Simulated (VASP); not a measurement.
HfS2: single point with PBE

HfS2, a slab with vacuum:

```
CELL_PARAMETERS angstrom
3.64898 0.00000 0.00000
-1.82449 3.16011 0.00000
0.00000 0.00000 30.43027
ATOMIC_POSITIONS crystal
Hf 0.00000 0.00000 0.29576
S 0.33333 0.66667 0.34280
S 0.66667 0.33333 0.24872
```

```yaml
Program: VASP 6.6.1
Task: single point
Functional: PBE
Potentials_or_basis: VASP PAW PBE potentials, release 64 (Hf_pv, S)
Cutoff: 400 eV
k_mesh: 6 × 6 × 1
Occupations: gaussian, width 0.01 eV
Spin: non-collinear spin, zero start, spin-orbit coupling
Starting_moments: "[[0.0, 0.0, 0.0], [0.0, 0.0, 0.0], [0.0, 0.0, 0.0]] μB"
```

```yaml
Largest_force: 0.119 eV/Å
Net_moment: 0.00 μB per cell
Valence_electrons_inside_the_program's_atomic_spheres: Hf 8.31; S 3.77
```

Forces on the atoms (eV/Å):
```
Hf   0.000  0.000  0.000
S    0.000  0.000  0.119
S    0.000  0.000 -0.119
```

Moments on the atoms (μB; x, y, z):
```
Hf  0.00 0.00 0.00
S   0.00 0.00 0.00
S   0.00 0.00 0.00
```

Wall time 5.1 min on 1 thread of Intel(R) Xeon(R) Processor (Emerald Rapids), on a shared host, peak memory 0.8 GiB.
